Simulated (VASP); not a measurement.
A run of VASP 6.6.1:

Contents of INCAR:

```
PREC     = Accurate       # precision mode
ENCUT    = 500            # plane-wave cutoff, eV
EDIFF    = 1E-7           # SCF threshold, eV
ISMEAR   = 0              # smearing method
SIGMA    = 0.1            # smearing width, eV
LREAL    = False          # projectors in reciprocal space
LASPH    = True           # aspherical terms in the spheres
NELM     = 120            # most SCF steps
ALGO     = Normal         # electronic algorithm
ISIF     = 4              # what is computed and relaxed
LWAVE    = False          # write WAVECAR
LCHARG   = False          # write CHGCAR
GGA      = PE             # functional
IBRION   = 2              # ionic algorithm
NSW      = 50             # ionic steps
EDIFFG   = -0.01          # ionic threshold
GGA_COMPAT= False        
NELMIN   = 4
```

The input KPOINTS:

```
regular mesh
0
Gamma
  12 12 14
```

The input POSCAR:

```
Zr
1.0
    4.9920488934      0.0000000000      0.0000000000
   -2.4960244467      4.3232411586      0.0000000000
    0.0000000000      0.0000000000      3.1174132190
Zr
3
Direct
    0.6666666667      0.3333333333      0.5000000000
    0.3333333333      0.6666666667      0.5000000000
    0.0000000000      0.0000000000      0.0000000000
```

Potentials or basis: VASP PAW PBE potentials, release 64 (Zr_sv).

Command:

```console
$ cat potpaw_PBE.64/Zr_sv/POTCAR > POTCAR
$ mpirun -np 1 vasp_std > vasp.out
```

Hardware: 1 thread of Oxide Virtual Turin-like Processor, with other jobs on the host.

Task: Estimate the wall time of this run.

Result: It took 5 min on 1 thread of Oxide Virtual Turin-like Processor, on a shared host, peak memory 0.26 GiB. Counts: scf iterations 16, k points 152, ion steps 1.
